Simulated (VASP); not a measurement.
Si2As3, 10 atoms in the cell. The structure is trigonal, space group P-3m1 (No. 164). The conventional cell has a = 3.680 Å, b = 3.680 Å, c = 22.716 Å, α = 90.00°, β = 90.00°, γ = 120.00°. Si (site symmetry 3m) has 1 Si at 2.36 Å and 3 As at 2.40 Å within 3.1 Å. Within 3.1 Å of Si (site symmetry 3m) lie 1 Si at 2.36 Å and 3 As at 2.40 Å. As (site symmetry 3m) has 3 As at 2.53 Å within 3.3 Å. Within 3.2 Å of As (site symmetry 3m) lie 3 Si at 2.40 Å. Within 3.2 Å of As (site symmetry 3m) lie 3 Si at 2.40 Å. 

| Item | Value |
| --- | --- |
| Program | VASP 6.6.1 |
| Task | single point |
| Functional | PBE |
| Potentials or basis | VASP PAW PBE potentials, release 64 (Si, As_d) |
| Cutoff | 510 eV |
| k mesh | 12 × 12 × 2 |
| Occupations | gaussian, width 0.02 eV |
| Spin | no spin polarisation |
| Dipole correction | no |
| Further INCAR settings | ALGO = Normal; EDIFF = 1e-06; NBANDS = 64 |

Potentials or basis: VASP PAW PBE potentials, release 64 (Si, As_d).

The run is started by

```sh
$ cat potpaw_PBE.64/Si/POTCAR potpaw_PBE.64/As_d/POTCAR > POTCAR
$ mpirun -np 1 vasp_std > vasp.out
```

Hardware: 1 thread of AMD EPYC 7R13 Processor (Zen 3), on a shared host.

Estimate the wall time of this run.

Run time: 8.7 min on 1 thread of AMD EPYC 7R13 Processor (Zen 3) (shared host), peak memory 0.6 GiB. Counts: scf iterations 14, k points 38.
